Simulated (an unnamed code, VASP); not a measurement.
**Ag in VASP and in the unnamed code**

Contents of INCAR:

```
SYSTEM = Ag
PREC = Accurate
ENCUT = 500
EDIFF = 1E-6
ISMEAR = 0
SIGMA = 0.05
LREAL = .False.
LASPH = .True.
NELM = 120
ALGO = Normal
ISIF = 2
LWAVE = .False.
LCHARG = .False.
GGA = PS
NBANDS = 12
GGA_COMPAT = .False.
```

The input KPOINTS:

```
regular mesh
0
Gamma
  18 18 18
  0 0 0
```

The input POSCAR:

```
Ag
1.0
    0.0000000000      2.0271093284      2.0271093284
    2.0271093284      0.0000000000      2.0271093284
    2.0271093284      2.0271093284      0.0000000000
Ag
1
Direct
    0.0000000000      0.0000000000      0.0000000000
```

Input for the unnamed code:

```yaml
crystal:
  lattice:
    - [0.0, 2.0271093284, 2.0271093284]
    - [2.0271093284, 0.0, 2.0271093284]
    - [2.0271093284, 2.0271093284, 0.0]
  atoms:
    - { symbol: Ag, position: [0.0, 0.0, 0.0] }
basis:
  ecutwfc: 600
  ecutrho_ratio: 5
kpoints:
  mp_grid: { grid: [18, 18, 18] }
hamiltonian:
  xc: pbesol
scf:
  occupations: { method: gaussian, width: 0.05 }
output:
  forces: true
  stress: true
  eigenvalues: true
```

Alike in both runs: task single point; functional PBEsol; k mesh 18 × 18 × 18; occupations gaussian, width 0.05 eV; no spin polarisation.

```csv
,VASP,unnamed code
version,VASP 6.6.1,unnamed code
potentials or method,"VASP PAW PBE potentials, release 64 (Ag)","scalar-relativistic, plane waves, PAW"
plane-wave cutoff (eV),500,600
valence electrons in the cell,11,19
```

The unnamed code gave:

```
pressure (GPa) : 0.0
```

**Question.** Estimate VASP's values.

**Answer.** Pressure (GPa): -0.2.

VASP's potentials were made for PBE, not for PBEsol. VASP's potentials hold 11 valence electrons a cell and the unnamed code's 19, so a difference there can come from the potentials and not from the codes.
